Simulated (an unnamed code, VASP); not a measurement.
**One calculation of SnSe2, two programs**

```
Sn Se
1.0
     2.90756    0.00000    0.00000
    -1.45378    2.51802    0.00000
     0.00000    0.00000   15.40422
Sn Se
1 2
Direct
  0.00000 0.00000 0.00000
  0.33333 0.66667 0.09401
  0.33333 0.66667 0.90599
```

Change from the starting cell: species swapped into the MoSe2 type (P-6m2, No. 187).

Alike in both runs: task relaxation of cell and atoms; functional PBE; k mesh 6 × 6 × 1; occupations gaussian, width 0.1 eV; no spin polarisation.

|  | VASP | unnamed code |
| --- | --- | --- |
| version | VASP 6.6.1 | unnamed code |
| potentials or method | VASP PAW PBE potentials, release 64 (Sn_d, Se), cutoff 600 eV | scalar-relativistic, plane waves, PAW |
| valence electrons in the cell | 26 | 46 |

```csv
,VASP,unnamed code,unnamed code less VASP
"gap on the k mesh at the Fermi level, each at its own relaxed structure (eV)",none,none,-
relaxed volume (Å³/atom),62.44,51.26,-11.180
relaxed length of the cell vector where the two differ most in proportion (Å),15.054,12.343,-2.7110
```

A gap of «none» marks a metal or a gap that the smearing closes. One of these differences is far larger than is usual between the two programs; its cause wasn't traced. VASP's potentials hold 26 valence electrons a cell and the unnamed code's 46, so a difference there can come from the potentials and not from the codes.

The k mesh is coarse, so the values compare programs but aren't converged. Noted on VASP's run: the volume moved by over 15 %.

Time and hardware:

|  | VASP | unnamed code |
| --- | --- | --- |
| wall time | not given | 68 s |
| run on | 1 core | 1 thread |
| processor | Intel Xeon Platinum 8488C (Sapphire Rapids) | Intel Xeon Platinum 8375C (Ice Lake) |
| launch command | `mpirun -np 1 vasp_std > vasp.out` | `dft run input.yaml --threads 1 --pin off --max-ram 2048MiB --backend cpu --events-out ev --progress --plain --runs-dir out` |

Each run was timed once on a host shared with other jobs, which can slow it. The unnamed code's time covers its whole relaxation, of 21 steps. The unnamed code was a development build. These times show the scale of the cost.
